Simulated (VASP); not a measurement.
A run of VASP 6.6.1 is set up as follows.

File INCAR:

```
SYSTEM = CsBr
PREC = Accurate
ENCUT = 500
EDIFF = 1E-6
ISMEAR = -1
SIGMA = 0.05
LREAL = .False.
LASPH = .True.
NELM = 120
ALGO = Normal
ISIF = 2
LWAVE = .False.
LCHARG = .False.
GGA = PS
NBANDS = 15
GGA_COMPAT = .False.
```

The input KPOINTS:

```
Automatic mesh
0
Gamma
  6 6 6
  0 0 0
```

POSCAR

```
CsBr
1.0
    4.2965903236      0.0000000000      0.0000000000
    0.0000000000      4.2965903236      0.0000000000
    0.0000000000      0.0000000000      4.2965903236
Cs Br
1 1
Direct
    0.0000000000      0.0000000000      0.0000000000
    0.5000000000      0.5000000000      0.5000000000
```

Potentials or basis: VASP PAW PBE potentials, release 64 (Cs_sv, Br).

The run is started by

```bash
$ cat potpaw_PBE.64/Cs_sv/POTCAR potpaw_PBE.64/Br/POTCAR > POTCAR
$ mpirun -np 1 vasp_std > vasp.out
```

(1) Predict the pressure.

(2) Predict the band gap on the k mesh.

## Answers

(1) -0.5 GPa.

(2) 4.30 eV.

Caveat: the PAW data sets were made with another functional, which shifts forces and pressure a little; spin-orbit coupling is left out, which moves the levels of the heavy elements.

Run time: the PBEsol single point behind this (2 atoms in its input) took 7.2 s on one MPI rank of Intel Xeon 6975P-C (Granite Rapids). The host was shared, so the time is rough.
